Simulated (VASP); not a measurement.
Input of a VASP 6.6.1 run:

File POSCAR:

```
GaN
1.0
   -3.1799996605      0.0000000000      0.0000000000
   -1.5899998302     -2.7539604900      0.0000000000
   -0.9539998981      0.0000000000     10.3320000000
Ga N
4 4
Direct
    0.0614583333      0.3333333333      0.9062500000
    0.2114583333      0.3333333333      0.4062500000
    0.6197916667      0.6666666667      0.1562500000
    0.4697916667      0.6666666667      0.6562500000
    0.3052083333      0.3333333333      0.0937500000
    0.1552083333      0.3333333333      0.5937500000
    0.5635416667      0.6666666667      0.3437500000
    0.4135416667      0.6666666667      0.8437500000
```

The input INCAR.step1:

```
  ALGO = Normal
  EDIFF = 1E-4
  ENCUT = 520
  GGA = PE
  ISMEAR = 0
  LASPH = T
  LCHARG = F
  LREAL = F
  LWAVE = T
  NBANDS = 46
  NELM = 80
  PREC = Accurate
  SIGMA = 0.05
```

File INCAR.step2:

```
  ALGO = Normal
  EDIFF = 1E-6
  ENCUT = 520
  ISIF = 2
  ISMEAR = 0
  ISTART = 1
  LASPH = T
  LCHARG = T
  LELF = T
  LMIXTAU = T
  LREAL = F
  LVHAR = T
  LWAVE = F
  METAGGA = R2SCAN
  NBANDS = 46
  NELM = 80
  PREC = Accurate
  SIGMA = 0.05
```

Contents of KPOINTS:

```
k-points
0
Gamma
  10 10 3
```

Potentials or basis: VASP PAW PBE potentials, release 64 (Ga_d, N).

The run is started by

```bash
$ cat potpaw_PBE.64/Ga_d/POTCAR potpaw_PBE.64/N/POTCAR > POTCAR
$ cp INCAR.step1 INCAR
$ mpirun -np 1 vasp_std > vasp.out
$ cp INCAR.step2 INCAR
$ mpirun -np 1 vasp_std > vasp.out
```

(1) Estimate the band gap on the k mesh.

(2) Estimate the largest force.

(3) Estimate the pressure.

Answers

(1) 1.82 eV, direct.

(2) 1.444 eV/Å.

(3) 1.0 GPa.

Caveat: the PAW data sets were made with another functional, which shifts forces and pressure a little.

Timing: the r2SCAN single point behind this (8 atoms in its input) took 27 min on one MPI rank of Intel Xeon Platinum 8259CL (Skylake/Cascade Lake). The host was shared with other jobs.
